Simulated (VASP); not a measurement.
# KCl (P-1) in VASP: further runs

The runs below take KCl through single point, with PBE.

Everything below comes from runs of VASP 6.6.1. Logs are shortened: lines on timing, memory, paths and dates and some standing lists are left out, and cuts for length are marked.

## (1) The cell of the first run

The typed cell holds 4 atoms: a = 4.566 Å, b = 4.566 Å, c = 8.000 Å, α = 69.84°, β = 69.84°, γ = 57.68°.

## (2) Single point, PBE (atoms displaced along a vibrational mode, the cell strained)

INCAR reads:

```
SYSTEM = KCl
PREC = Accurate
ENCUT = 520
EDIFF = 1E-6
ISMEAR = 0
SIGMA = 0.05
LREAL = .FALSE.
LASPH = .TRUE.
NELM = 80
ALGO = Normal
ISIF = 2
LWAVE = .FALSE.
LCHARG = .FALSE.
GGA = PE
NBANDS = 24
```

KPOINTS reads:

```
Automatic mesh
0
G
  6 6 6
  0 0 0
```

POSCAR reads:

```
KCl
1.0
    0.0000000000     -3.1153024831     -3.3387468480
   -3.1153024831      0.0000000000     -3.3387468480
    3.1153024831      3.1153024831     -6.6774936960
K Cl
2 2
Direct
   -0.0940348669      0.1212228875      0.0000000000
    0.5940348669      0.3787771125      0.5000000000
    0.7500000000      0.7500000000      0.7500000000
    0.2500000000      0.2500000000      0.2500000000
```

Potentials or basis: VASP PAW PBE potentials, release 64 (K_sv, Cl).

On the command line:

```
> cat potpaw_PBE.64/K_sv/POTCAR potpaw_PBE.64/Cl/POTCAR > POTCAR
> mpirun -np 1 vasp_std > vasp.out
```

OUTCAR:

```text
SYSTEM = KCl
   PREC = Accurate
   ENCUT = 520
   EDIFF = 1E-6
   ISMEAR = 0
   LREAL = .FALSE.
   LASPH = .TRUE.
   NELM = 80
   ISIF = 2
   GGA = PE

 ion  position               nearest neighbor table
   1  0.906  0.121  0.000-   3 2.75   4 2.85
   2  0.594  0.379  0.500-   3 2.75   4 2.85
   3  0.750  0.750  0.750-   2 2.75   1 2.75
   4  0.250  0.250  0.250-   1 2.85   2 2.85

  LATTYP: Found a base centered monoclinic cell.
 ALAT       =     7.9999463237
 B/A-ratio  =     0.5507165729
 C/A-ratio  =     1.0000000000
 COS(beta)  =    -0.3934225127

  Lattice vectors:

 A1 = (   0.0000000000,   3.1153024831,   3.3387468480)
 A2 = (   3.1153024831,   0.0000000000,   3.3387468480)
 A3 = (   3.1153024831,   3.1153024831,  -6.6774936960)

Analysis of symmetry for initial positions (statically):
=====================================================================
 Subroutine PRICEL returns:
 Original cell was already a primitive cell.

 Routine SETGRP: Setting up the symmetry group for a
 base centered monoclinic supercell.

 Subroutine GETGRP returns: Found  2 space group operations
 (whereof  1 operations were pure point group operations)
 out of a pool of  4 trial point group operations.

The static configuration has the point symmetry C_1 .
 The point group associated with its full space group is S_2 .

Analysis of symmetry for dynamics (positions and initial velocities):
=====================================================================
 Subroutine PRICEL returns:
 Original cell was already a primitive cell.

 Routine SETGRP: Setting up the symmetry group for a
 base centered monoclinic supercell.

 Subroutine GETGRP returns: Found  2 space group operations
 (whereof  1 operations were pure point group operations)
 out of a pool of  4 trial point group operations.

The dynamic configuration has the point symmetry C_1 .
 The point group associated with its full space group is S_2 .

 Subroutine INISYM returns: Found  2 space group operations
 (whereof  1 operations are pure point group operations),
 and found     1 'primitive' translations

----------------------------------------------------------------------------------------

                                     Primitive cell

  volume of cell :     129.6116

  direct lattice vectors                    reciprocal lattice vectors
     0.000000000 -3.115302483 -3.338746848     0.080249029 -0.240747088 -0.074878393
    -3.115302483  0.000000000 -3.338746848    -0.240747088  0.080249029 -0.074878393
     3.115302483  3.115302483 -6.677493696     0.080249029  0.080249029 -0.074878393

  length of vectors
     4.566436256  4.566436256  7.999946324     0.264586169  0.264586169  0.135965390

  position of ions in fractional coordinates (direct lattice)
     0.905965133  0.121222887  0.000000000
     0.594034867  0.378777113  0.500000000
     0.750000000  0.750000000  0.750000000
     0.250000000  0.250000000  0.250000000

  ion indices of the primitive-cell ions
   primitive index   ion index
                 1           1
                 2           2
                 3           3
                 4           4

----------------------------------------------------------------------------------------

 KPOINTS: Automatic mesh

Automatic generation of k-mesh.
 Grid dimensions read from file:
 generate k-points for:    6    6    6

 Generating k-lattice:

  Cartesian coordinates                     Fractional coordinates (reciprocal lattice)
     0.013374838 -0.040124515 -0.012479732     0.166666667  0.000000000 -0.000000000
    -0.040124515  0.013374838 -0.012479732     0.000000000  0.166666667 -0.000000000
     0.013374838  0.013374838 -0.012479732     0.000000000  0.000000000  0.166666667

  Length of vectors
     0.044097695  0.044097695  0.022660898

  Shift w.r.t. Gamma in fractional coordinates (k-lattice)
     0.000000000  0.000000000  0.000000000

 Subroutine IBZKPT returns following result:
 ===========================================

 Found    112 irreducible k-points:

 Following reciprocal coordinates:
            Coordinates               Weight
  0.000000  0.000000  0.000000      1.000000
  0.166667  0.000000 -0.000000      2.000000
  0.000000 -0.166667  0.000000      2.000000
  0.333333  0.000000  0.000000      2.000000
 -0.000000 -0.333333 -0.000000      2.000000
  0.500000  0.000000  0.000000      1.000000
[... 16 lines left out ...]
 -0.000000 -0.166667 -0.166667      2.000000
  0.333333  0.000000  0.166667      2.000000
 [... further k-points ...]
   k-points           NKPTS =    112   k-points in BZ     NKDIM =    112   number of bands    NBANDS=     24
   number of dos      NEDOS =    301   number of ions     NIONS =      4
   total plane-waves  NPLWV =  77760
   dimension x,y,z NGX =    36 NGY =   36 NGZ =   60
   dimension x,y,z NGXF=    72 NGYF=   72 NGZF=  120
   ions per type =               2   2
   NGX,Y,Z   is equivalent  to a cutoff of  13.11, 13.11, 12.47 a.u.
   NGXF,Y,Z  is equivalent  to a cutoff of  26.21, 26.21, 24.94 a.u.
 SYSTEM =  KCl
   PREC   = accura    normal or accurate (medium, high low for compatibility)
   ISTART =      0    job   : 0-new  1-cont  2-samecut
   ICHARG =      2    charge: 1-file 2-atom 10-const
   ISPIN  =      1    spin polarized calculation?
   LNONCOLLINEAR =      F non collinear calculations
   LSORBIT =      F    spin-orbit coupling
   LASPH  =      T    aspherical Exc in radial PAW
   ENCUT  =  520.0 eV  38.22 Ry    6.18 a.u.   8.49  8.49 14.87*2*pi/ulx,y,z
   NELM   =     80;   NELMIN=  2; NELMDL= -5     # of ELM steps
   EDIFF  = 0.1E-05   stopping-criterion for ELM
   LREAL  =      F    real-space projection
   EDIFFG = 0.1E-04   stopping-criterion for IOM
   NSW    =      0    number of steps for IOM
   IBRION =     -1    ionic relax: 0-MD 1-quasi-New 2-CG
   NFREE  =      0    steps in history (QN), initial steepest desc. (CG)
   ISIF   =      2    stress and relaxation
   ISYM   =      2    0-nonsym 1-usesym 2-fastsym
   POTIM  = 0.5000    time-step for ionic-motion
   TEBEG  =    0.0;   TEEND  =   0.0 temperature during run
   PSTRESS=    0.0 pullay stress
   NELECT =      32.0000    total number of electrons
   NUPDOWN=      -1.0000    fix difference up-down
   EMIN   =  10.00;   EMAX   =-10.00  energy-range for DOS
   EFERMI =   0.00;   METHOD = LEGACY
   ISMEAR =     0;   SIGMA  =   0.05  broadening in eV -4-tet -1-fermi 0-gaus
   EFERMI_NEDOS =   21; number of points for ismear=-14 and -15
   IALGO  =     38    algorithm
   IMIX   =      4    mixing-type and parameters
     AMIX     =   0.40;   BMIX     =  1.00
     AMIX_MAG =   1.60;   BMIX_MAG =  1.00
  volume/ion in A,a.u.               =      32.40       218.67
  Fermi-wavevector in a.u.,A,eV,Ry     =   1.027015  1.940777 14.350883  1.054760
  Thomas-Fermi vector in A             =   2.160938
   LORBIT       =      0    0 simple, 1 ext, 2 COOP (PROOUT), +10 PAW based schemes
   GGA     = PE    functional components
   LHFCALC =     F    Hartree Fock is set to
   AEXX    =    0.0000 exact exchange contribution
   IVDW    =     0    specifies the selected vdW correction
   LEPSILON=     F    determine dielectric tensor
   LRPA    =     F    only Hartree local field effects (RPA)
 non-spin polarized calculation
 Gauss-broadening in eV      SIGMA  =   0.05
  energy-cutoff  :      520.00
  volume of cell :      129.61
 maximum number of plane-waves:      3513
 NGX is ok and might be reduce to    36

 number of electron      31.9999999 magnetization

 Free energy of the ion-electron system (eV)
  ---------------------------------------------------
  ext. energy  EPLUGINS =         0.00000000
  ---------------------------------------------------
  free energy    TOTEN  =       -13.16182670 eV

  energy without entropy =      -13.16182670  energy(sigma->0) =      -13.16182670

 E-fermi :  -1.7085     XC(G=0):  -7.3360

 val. band max:       -2.0016004442   @ k =   0.0000   0.0000   0.0000
 cond. band min:       3.0008963065   @ k =   0.0000   0.0000   0.0000
 fundamental gap:      5.0024967507
 Fermi energy:        -1.7085497659

 k-point     1 :       0.0000    0.0000    0.0000
  band No.  band energies     occupation
      1     -29.2073      2.00000
      2     -29.1954      2.00000
      3     -14.4376      2.00000
      4     -14.1793      2.00000
      5     -12.7301      2.00000
      6     -12.7177      2.00000
[... 16 lines left out ...]
     23       7.0776      0.00000
     24       7.6902      0.00000

 k-point     2 :       0.1667    0.0000   -0.0000
  band No.  band energies     occupation
      1     -29.2051      2.00000
      2     -29.1945      2.00000
      3     -14.3923      2.00000
      4     -14.2201      2.00000
      5     -12.7435      2.00000
      6     -12.7391      2.00000
[... 16 lines left out ...]
     23       7.3463      0.00000
     24       7.8098      0.00000

 k-point     3 :       0.0000   -0.1667    0.0000
  band No.  band energies     occupation
      1     -29.2052      2.00000
      2     -29.1944      2.00000
      3     -14.3938      2.00000
      4     -14.2168      2.00000
      5     -12.7546      2.00000
      6     -12.7234      2.00000
[... 16 lines left out ...]
     23       7.2870      0.00000
     24       7.9214      0.00000
[... 514 lines left out ...]
 k-point    23 :      -0.0000   -0.1667   -0.1667
  band No.  band energies     occupation
      1     -29.2049      2.00000
      2     -29.1947      2.00000
      3     -14.3999      2.00000
      4     -14.2086      2.00000
      5     -12.7514      2.00000
      6     -12.7231      2.00000
[... 16 lines left out ...]
     23       7.3709      0.00000
     24       7.7352      0.00000

 k-point    24 :       0.3333    0.0000    0.1667
  band No.  band energies     occupation
      1     -29.2006      2.00000
      2     -29.1926      2.00000
      3     -14.3396      2.00000
      4     -14.2474      2.00000
      5     -12.8003      2.00000
      6     -12.7623      2.00000
[... 16 lines left out ...]
     23       7.8047      0.00000
     24       8.1063      0.00000

 [... further k-points ...]

------------------------ aborting loop because EDIFF is reached ----------------------------------------

  FORCE on cell =-STRESS in cart. coord.  units (eV):
  Direction    XX          YY          ZZ          XY          YZ          ZX
  --------------------------------------------------------------------------------------
  -------------------------------------------------------------------------------------
  Total        3.6806331      2.2855567     -0.6613181      0.8378806      0.0104068     -0.2144074
  in kB       45.4976734     28.2526158     -8.1747982     10.3573532      0.1286429     -2.6503689
  external PRESSURE =      21.8584970 kB  Pullay stress =       0.0000000 kB

 VOLUME and BASIS-vectors are now :
 -----------------------------------------------------------------------------
  energy-cutoff  :      520.00
  volume of cell :      129.61
      direct lattice vectors                 reciprocal lattice vectors
     0.000000000 -3.115302483 -3.338746848     0.080249029 -0.240747088 -0.074878393
    -3.115302483  0.000000000 -3.338746848    -0.240747088  0.080249029 -0.074878393
     3.115302483  3.115302483 -6.677493696     0.080249029  0.080249029 -0.074878393

 POSITION                                       TOTAL-FORCE (eV/Angst)
 -----------------------------------------------------------------------------------
     -0.37765     -2.82236     -3.42952         0.814869     -0.487377      0.009448
      0.37765     -0.29295     -6.58672        -0.814869      0.487377     -0.009448
      0.00000      0.00000    -10.01624        -0.000000      0.000000      0.000000
      0.00000      0.00000     -3.33875        -0.000000      0.000000     -0.000000
 -----------------------------------------------------------------------------------
    total drift:                               -0.000000     -0.000000      0.000000

  FREE ENERGIE OF THE ION-ELECTRON SYSTEM (eV)
  ---------------------------------------------------
  free  energy   TOTEN  =       -13.1618267043 eV

  energy  without entropy=      -13.1618267043  energy(sigma->0) =      -13.16182670
```

Run time: 3.9 min. Hardware: 1 thread of AMD EPYC 9R14 (Zen 4), shared host; peak memory 0.42 GiB.

Results:

```yaml
Free_energy: -13.1618 eV
Pressure: 2.2 GPa
Largest_force: 0.950 eV/Å
Band_gap_on_the_k_mesh: 5.00 eV
```

Forces in eV/Å, atoms in the order of the input:
```
K    0.815 -0.487  0.009
K   -0.815  0.487 -0.009
Cl   0.000  0.000  0.000
Cl   0.000  0.000  0.000
```

Levels at points of the mesh, in eV from the valence-band top:
```
           k point  band 13  band 14  band 15  band 16  band 17  band 18  band 19  band 20
(0.00, 0.00, 0.00)    -0.25    -0.09    -0.06     0.00     5.00     7.18     8.03     8.37
(0.50, 0.00, 0.00)    -0.41    -0.34    -0.34    -0.22     7.32     7.39     7.80     8.17
(0.00, 0.50, 0.00)    -0.41    -0.37    -0.36    -0.24     7.33     7.43     7.81     8.17
(0.50, 0.50, 0.00)    -0.34    -0.26    -0.22    -0.13     6.83     7.21     7.93     8.39
(0.00, 0.00, 0.50)    -0.24    -0.23    -0.13    -0.06     6.15     6.20     7.93     7.93
(0.50, 0.00, 0.50)    -0.37    -0.31    -0.27    -0.17     6.64     7.34     8.05     8.49
(0.00, 0.50, 0.50)    -0.37    -0.34    -0.27    -0.21     6.59     7.45     8.20     8.57
(0.50, 0.50, 0.50)    -0.41    -0.37    -0.26    -0.19     7.47     7.47     7.99     8.06
```

Caveat: the cell differs from its parent crystal (atoms displaced along a vibrational mode, the cell strained); the stress differs along the axes, from -1 to 5 GPa.

## (3) Single point, PBE (atoms displaced along a vibrational mode, the cell strained)

INCAR reads:

```
SYSTEM = KCl
PREC = Accurate ; ENCUT = 520
EDIFF = 1E-6 ; ISMEAR = 0
SIGMA = 0.05 ; LREAL = .False.
LASPH = .True. ; NELM = 60
ALGO = Normal ; ISIF = 2
LWAVE = .False. ; LCHARG = .False.
GGA = PE ; NBANDS = 24
```

KPOINTS reads:

```
Automatic mesh
0
Gamma
  6 6 6
  0 0 0
```

POSCAR reads:

```
KCl
1.0
    0.0000000000     -3.1526229552     -3.2641059039
   -3.1526229552      0.0000000000     -3.2641059039
    3.1526229552      3.1526229552     -6.5282118077
K Cl
2 2
Direct
   -0.0626836044      0.0808071280      0.0000000000
    0.5626836044      0.4191928720      0.5000000000
    0.7500000000      0.7500000000      0.7500000000
    0.2500000000      0.2500000000      0.2500000000
```

Potentials or basis: VASP PAW PBE potentials, release 64 (K_sv, Cl).

On the command line:

```
> cat potpaw_PBE.64/K_sv/POTCAR potpaw_PBE.64/Cl/POTCAR > POTCAR
> mpirun -np 1 vasp_std > vasp.out
```

It took 3.6 min on 1 thread of AMD EPYC 9R14 (Zen 4), shared host; peak memory 0.42 GiB.

Results (log left out):

```yaml
Free_energy: -13.4526 eV
Pressure: 0.9 GPa
Largest_force: 0.507 eV/Å
Band_gap_on_the_k_mesh: 5.03 eV
```

Forces on the atoms (eV/Å):
```
K    0.417 -0.287  0.038
K   -0.417  0.287 -0.038
Cl   0.000  0.000  0.000
Cl   0.000  0.000  0.000
```

Stress tensor (GPa, compression positive):
```
 1.86  0.36 -0.11
 0.36  1.22  0.00
-0.11  0.00 -0.51
```

Levels at points of the mesh, in eV from the valence-band top:
| k point | band 14 | band 15 | band 16 | band 17 | band 18 | band 19 |
| --- | --- | --- | --- | --- | --- | --- |
| (0.00, 0.00, 0.00) | -0.04 | -0.02 | 0.00 | 5.03 | 7.31 | 8.17 |
| (0.50, 0.00, 0.00) | -0.36 | -0.32 | -0.22 | 7.34 | 7.38 | 7.93 |
| (0.00, 0.50, 0.00) | -0.37 | -0.33 | -0.22 | 7.35 | 7.39 | 7.92 |
| (0.50, 0.50, 0.00) | -0.29 | -0.21 | -0.17 | 6.69 | 7.34 | 8.04 |
| (0.00, 0.00, 0.50) | -0.21 | -0.11 | -0.09 | 6.23 | 6.24 | 7.98 |
| (0.50, 0.00, 0.50) | -0.32 | -0.24 | -0.19 | 6.60 | 7.41 | 8.12 |
| (0.00, 0.50, 0.50) | -0.32 | -0.24 | -0.20 | 6.57 | 7.46 | 8.20 |
| (0.50, 0.50, 0.50) | -0.37 | -0.26 | -0.22 | 7.41 | 7.41 | 8.04 |

Caveat: the cell differs from its parent crystal (atoms displaced along a vibrational mode, the cell strained).
